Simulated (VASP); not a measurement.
# W2SeS3 (an interface model) in VASP: single point with PBEsol

Aim: the single point of W2SeS3 (an interface model) with PBEsol.

Program: VASP 6.6.1. These are calculated values, not measurements. Logs are shortened: lines on timing, memory, paths and dates and some standing lists are left out, and cuts for length are marked.

## Step 1: The cell of the first run

The cell holds layers of an interface, 6 atoms: a = 3.202 Å, b = 3.202 Å, c = 24.540 Å, α = 90.00°, β = 90.00°, γ = 120.00°.

## Step 2: Single point, PBEsol

INCAR

```
SYSTEM = W2SeS3
PREC = Accurate
ENCUT = 400
EDIFF = 1E-6
ISMEAR = 0
SIGMA = 0.04
LREAL = .False.
LASPH = .True.
NELM = 120
ALGO = Normal
ISIF = 2
LWAVE = .False.
LCHARG = .False.
LDIPOL = .True.
IDIPOL = 3
DIPOL = 0.5 0.5 0.499
GGA = PS
NBANDS = 35
GGA_COMPAT = .False.
NELMDL = -8
```

KPOINTS

```
Automatic mesh
0
Gamma
  12 12 1
  0 0 0
```

POSCAR

```
W2SeS3
1.0
    3.2015153608      0.0000000000      0.0000000000
   -1.6007576804      2.7725936331      0.0000000000
    0.0000000000      0.0000000000     24.5400000000
S W Se
3 2 1
Direct
    0.6666666667      0.3333333333      0.3075467702
    0.6666666667      0.3333333333      0.4340633025
    0.3333333333      0.6666666667      0.5619329863
    0.3333333333      0.6666666667      0.3707887750
    0.6666666667      0.3333333333      0.6247568100
    0.3333333333      0.6666666667      0.6943913886
```

Potentials or basis: VASP PAW PBE potentials, release 64 (S, W_sv, Se).

Command:

```console
> cat potpaw_PBE.64/S/POTCAR potpaw_PBE.64/W_sv/POTCAR potpaw_PBE.64/Se/POTCAR > POTCAR
> mpirun -np 1 vasp_std > vasp.out
```

OUTCAR:

```text
SYSTEM = W2SeS3
   PREC = Accurate
   ENCUT = 400
   EDIFF = 1E-6
   ISMEAR = 0
   LREAL = .False.
   LASPH = .True.
   NELM = 120
   ISIF = 2
   GGA = PS
   NELMDL = -8

 ion  position               nearest neighbor table
   1  0.667  0.333  0.308-   4 2.41   4 2.41   4 2.41
   2  0.667  0.333  0.434-   4 2.41   4 2.41   4 2.41
   3  0.333  0.667  0.562-   5 2.41   5 2.41   5 2.41
   4  0.333  0.667  0.371-   1 2.41   1 2.41   1 2.41   2 2.41   2 2.41   2 2.41
   5  0.667  0.333  0.625-   3 2.41   3 2.41   3 2.41   6 2.52   6 2.52   6 2.52
   6  0.333  0.667  0.694-   5 2.52   5 2.52   5 2.52

  LATTYP: Found a hexagonal cell.
 ALAT       =     3.2015153608
 C/A-ratio  =     7.6651201804

  Lattice vectors:

 A1 = (   3.2015153608,   0.0000000000,   0.0000000000)
 A2 = (  -1.6007576804,   2.7725936331,   0.0000000000)
 A3 = (   0.0000000000,   0.0000000000,  24.5400000000)

Analysis of symmetry for initial positions (statically):
=====================================================================
 Subroutine PRICEL returns:
 Original cell was already a primitive cell.

 Routine SETGRP: Setting up the symmetry group for a
 hexagonal supercell.

 Subroutine GETGRP returns: Found  6 space group operations
 (whereof  6 operations were pure point group operations)
 out of a pool of 24 trial point group operations.

The static configuration has the point symmetry C_3v.

Analysis of symmetry for dynamics (positions and initial velocities):
=====================================================================
 Subroutine PRICEL returns:
 Original cell was already a primitive cell.

 Routine SETGRP: Setting up the symmetry group for a
 hexagonal supercell.

 Subroutine GETGRP returns: Found  6 space group operations
 (whereof  6 operations were pure point group operations)
 out of a pool of 24 trial point group operations.

The dynamic configuration has the point symmetry C_3v.

 Subroutine INISYM returns: Found  6 space group operations
 (whereof  6 operations are pure point group operations),
 and found     1 'primitive' translations

----------------------------------------------------------------------------------------

                                     Primitive cell

  volume of cell :     217.8293

  direct lattice vectors                    reciprocal lattice vectors
     3.201515361  0.000000000  0.000000000     0.312352086  0.180336561  0.000000000
    -1.600757680  2.772593633  0.000000000     0.000000000  0.360673121  0.000000000
     0.000000000  0.000000000 24.540000000     0.000000000  0.000000000  0.040749796

  length of vectors
     3.201515361  3.201515361 24.540000000     0.360673121  0.360673121  0.040749796

  position of ions in fractional coordinates (direct lattice)
     0.666666667  0.333333333  0.307546770
     0.666666667  0.333333333  0.434063303
     0.333333333  0.666666667  0.561932986
     0.333333333  0.666666667  0.370788775
     0.666666667  0.333333333  0.624756810
     0.333333333  0.666666667  0.694391389

  ion indices of the primitive-cell ions
   primitive index   ion index
                 1           1
                 2           2
                 3           3
                 4           4
                 5           5
                 6           6

----------------------------------------------------------------------------------------

 KPOINTS: Automatic mesh

Automatic generation of k-mesh.
 Grid dimensions read from file:
 generate k-points for:   12   12    1

 Generating k-lattice:

  Cartesian coordinates                     Fractional coordinates (reciprocal lattice)
     0.026029340  0.015028047  0.000000000     0.083333333 -0.000000000  0.000000000
     0.000000000  0.030056093  0.000000000     0.000000000  0.083333333  0.000000000
     0.000000000  0.000000000  0.040749796     0.000000000  0.000000000  1.000000000

  Length of vectors
     0.030056093  0.030056093  0.040749796

  Shift w.r.t. Gamma in fractional coordinates (k-lattice)
     0.000000000  0.000000000  0.000000000

 Subroutine IBZKPT returns following result:
 ===========================================

 Found     19 irreducible k-points:

 Following reciprocal coordinates:
            Coordinates               Weight
  0.000000  0.000000  0.000000      1.000000
  0.083333  0.000000  0.000000      6.000000
  0.166667  0.000000  0.000000      6.000000
  0.250000  0.000000  0.000000      6.000000
  0.333333  0.000000  0.000000      6.000000
  0.416667  0.000000  0.000000      6.000000
[... 11 lines left out ...]
  0.333333  0.250000  0.000000     12.000000
  0.333333  0.333333  0.000000      2.000000
   k-points           NKPTS =     19   k-points in BZ     NKDIM =     19   number of bands    NBANDS=     35
   number of dos      NEDOS =    301   number of ions     NIONS =      6
   total plane-waves  NPLWV =  92160
   dimension x,y,z NGX =    24 NGY =   24 NGZ =  160
   dimension x,y,z NGXF=    48 NGYF=   48 NGZF=  320
   ions per type =               3   2   1
   NGX,Y,Z   is equivalent  to a cutoff of  12.46, 12.46, 10.84 a.u.
   NGXF,Y,Z  is equivalent  to a cutoff of  24.93, 24.93, 21.68 a.u.
 SYSTEM =  W2SeS3
   PREC   = accura    normal or accurate (medium, high low for compatibility)
   ISTART =      0    job   : 0-new  1-cont  2-samecut
   ICHARG =      2    charge: 1-file 2-atom 10-const
   ISPIN  =      1    spin polarized calculation?
   LNONCOLLINEAR =      F non collinear calculations
   LSORBIT =      F    spin-orbit coupling
   LASPH  =      T    aspherical Exc in radial PAW
   ENCUT  =  400.0 eV  29.40 Ry    5.42 a.u.   5.22  5.22 40.02*2*pi/ulx,y,z
   NELM   =    120;   NELMIN=  2; NELMDL= -8     # of ELM steps
   EDIFF  = 0.1E-05   stopping-criterion for ELM
   LREAL  =      F    real-space projection
   EDIFFG = 0.1E-04   stopping-criterion for IOM
   NSW    =      0    number of steps for IOM
   IBRION =     -1    ionic relax: 0-MD 1-quasi-New 2-CG
   NFREE  =      0    steps in history (QN), initial steepest desc. (CG)
   ISIF   =      2    stress and relaxation
   ISYM   =      2    0-nonsym 1-usesym 2-fastsym
   POTIM  = 0.5000    time-step for ionic-motion
   TEBEG  =    0.0;   TEEND  =   0.0 temperature during run
   PSTRESS=    0.0 pullay stress
   NELECT =      52.0000    total number of electrons
   NUPDOWN=      -1.0000    fix difference up-down
   EMIN   =  10.00;   EMAX   =-10.00  energy-range for DOS
   EFERMI =   0.00;   METHOD = LEGACY
   ISMEAR =     0;   SIGMA  =   0.04  broadening in eV -4-tet -1-fermi 0-gaus
   EFERMI_NEDOS =   21; number of points for ismear=-14 and -15
   IALGO  =     38    algorithm
   IMIX   =      4    mixing-type and parameters
     AMIX     =   0.40;   BMIX     =  1.00
     AMIX_MAG =   1.60;   BMIX_MAG =  1.00
  volume/ion in A,a.u.               =      36.30       245.00
  Fermi-wavevector in a.u.,A,eV,Ry     =   1.015556  1.919122 14.032419  1.031354
  Thomas-Fermi vector in A             =   2.148849
   LORBIT       =      0    0 simple, 1 ext, 2 COOP (PROOUT), +10 PAW based schemes
   GGA     = PS    functional components
   LHFCALC =     F    Hartree Fock is set to
   AEXX    =    0.0000 exact exchange contribution
   IVDW    =     0    specifies the selected vdW correction
   LEPSILON=     F    determine dielectric tensor
   LRPA    =     F    only Hartree local field effects (RPA)
 non-spin polarized calculation
 Gauss-broadening in eV      SIGMA  =   0.04
  energy-cutoff  :      400.00
  volume of cell :      217.83
 maximum number of plane-waves:      4000
 NGX is ok and might be reduce to    24
   NGX = 11   NGY = 11   NGZ = 81

 dipolmoment           0.000000      0.000000      0.000032 electrons x Angstroem

 number of electron      52.0000007 magnetization

 dipolmoment           0.000000      0.000000     -0.033196 electrons x Angstroem

 Free energy of the ion-electron system (eV)
  ---------------------------------------------------
  ext. energy  EPLUGINS =         0.00000000
  ---------------------------------------------------
  free energy    TOTEN  =       -49.45792478 eV

  energy without entropy =      -49.45792478  energy(sigma->0) =      -49.45792478

 E-fermi :   1.2741     XC(G=0):  -6.0177

 val. band max:        1.0329123958   @ k =   0.0000   0.0000   0.0000
 cond. band min:       2.2827965505   @ k =   0.3333   0.3333   0.0000
 fundamental gap:      1.2498841547
 Fermi energy:         1.2741471870

 k-point     1 :       0.0000    0.0000    0.0000
  band No.  band energies     occupation
      1     -73.3906      2.00000
      2     -73.3103      2.00000
      3     -37.6223      2.00000
      4     -37.5867      2.00000
      5     -37.4896      2.00000
      6     -37.4896      2.00000
[... 27 lines left out ...]
     34       3.9145      0.00000
     35       5.1680      0.00000

 k-point     2 :       0.0833    0.0000    0.0000
  band No.  band energies     occupation
      1     -73.3895      2.00000
      2     -73.3093      2.00000
      3     -37.6184      2.00000
      4     -37.5828      2.00000
      5     -37.5113      2.00000
      6     -37.4946      2.00000
[... 27 lines left out ...]
     34       3.9205      0.00000
     35       5.4058      0.00000

 k-point     3 :       0.1667    0.0000    0.0000
  band No.  band energies     occupation
      1     -73.3867      2.00000
      2     -73.3064      2.00000
      3     -37.6078      2.00000
      4     -37.5719      2.00000
      5     -37.5701      2.00000
      6     -37.5084      2.00000
[... 27 lines left out ...]
     34       4.3328      0.00000
     35       5.8503      0.00000
[... 533 lines left out ...]
 k-point    18 :       0.3333    0.2500    0.0000
  band No.  band energies     occupation
      1     -73.3737      2.00000
      2     -73.2934      2.00000
      3     -37.7510      2.00000
      4     -37.6644      2.00000
      5     -37.6558      2.00000
      6     -37.5702      2.00000
[... 27 lines left out ...]
     34       5.8694      0.00000
     35       6.6866      0.00000

 k-point    19 :       0.3333    0.3333    0.0000
  band No.  band energies     occupation
      1     -73.3731      2.00000
      2     -73.2929      2.00000
      3     -37.7265      2.00000
      4     -37.6935      2.00000
      5     -37.6395      2.00000
      6     -37.6083      2.00000
[... 27 lines left out ...]
     34       6.0021      0.00000
     35       6.8630      0.00000

------------------------ aborting loop because EDIFF is reached ----------------------------------------

 vacuum level on the upper side and lower side of the slab       (xc-potential included)        -0.465         0.154

  FORCE on cell =-STRESS in cart. coord.  units (eV):
  Direction    XX          YY          ZZ          XY          YZ          ZX
  --------------------------------------------------------------------------------------
  -------------------------------------------------------------------------------------
  Total       -1.5837331     -1.5837331     -0.2751754      0.0000000      0.0000000      0.0000000
  in kB      -11.6486666    -11.6486666     -2.0239686      0.0000000      0.0000000      0.0000000
  external PRESSURE =      -8.4404339 kB  Pullay stress =       0.0000000 kB

 VOLUME and BASIS-vectors are now :
 -----------------------------------------------------------------------------
  energy-cutoff  :      400.00
  volume of cell :      217.83
      direct lattice vectors                 reciprocal lattice vectors
     3.201515361  0.000000000  0.000000000     0.312352086  0.180336561  0.000000000
    -1.600757680  2.772593633  0.000000000     0.000000000  0.360673121  0.000000000
     0.000000000  0.000000000 24.540000000     0.000000000  0.000000000  0.040749796

 POSITION                                       TOTAL-FORCE (eV/Angst)
 -----------------------------------------------------------------------------------
      1.60076      0.92420      7.54720         0.000000     -0.000000      0.082143
      1.60076      0.92420     10.65191         0.000000     -0.000000     -0.083200
     -0.00000      1.84840     13.78984        -0.000000     -0.000000      0.078290
     -0.00000      1.84840      9.09916        -0.000000      0.000000     -0.012112
      1.60076      0.92420     15.33153         0.000000     -0.000000     -0.108572
     -0.00000      1.84840     17.04036         0.000000     -0.000000      0.043450
 -----------------------------------------------------------------------------------
    total drift:                                0.000000      0.000000      0.000522

  FREE ENERGIE OF THE ION-ELECTRON SYSTEM (eV)
  ---------------------------------------------------
  free  energy   TOTEN  =       -49.4579247848 eV

  energy  without entropy=      -49.4579247848  energy(sigma->0) =      -49.45792478

 vacuum level on the upper side and lower side of the slab         5.609         6.232
```

Wall time 2.6 min (1 thread of Intel Xeon 8481C, shared host); peak memory 0.33 GiB.

Results:

```yaml
Free_energy: -49.4579 eV
Largest_force: 0.109 eV/Å
Band_gap_on_the_k_mesh: 1.25 eV (least direct gap 1.67 eV)
```

Forces in eV/Å, atoms in the order of the input:
```
S    0.000  0.000  0.082
S    0.000  0.000 -0.083
S    0.000  0.000  0.078
W    0.000  0.000 -0.012
W    0.000  0.000 -0.109
Se   0.000  0.000  0.043
```

Levels at points of the mesh, in eV from the valence-band top:
```
           k point  band 23  band 24  band 25  band 26  band 27  band 28  band 29  band 30
(0.00, 0.00, 0.00)    -1.65    -1.65    -0.74     0.00     2.40     2.40     2.56     2.56
(0.50, 0.00, 0.00)    -1.78    -1.45    -1.36    -1.34     2.31     2.37     2.61     2.81
```

Caveat: the PAW data sets were made with another functional, which shifts forces and pressure a little; spin-orbit coupling is left out, which moves the levels of the heavy elements.
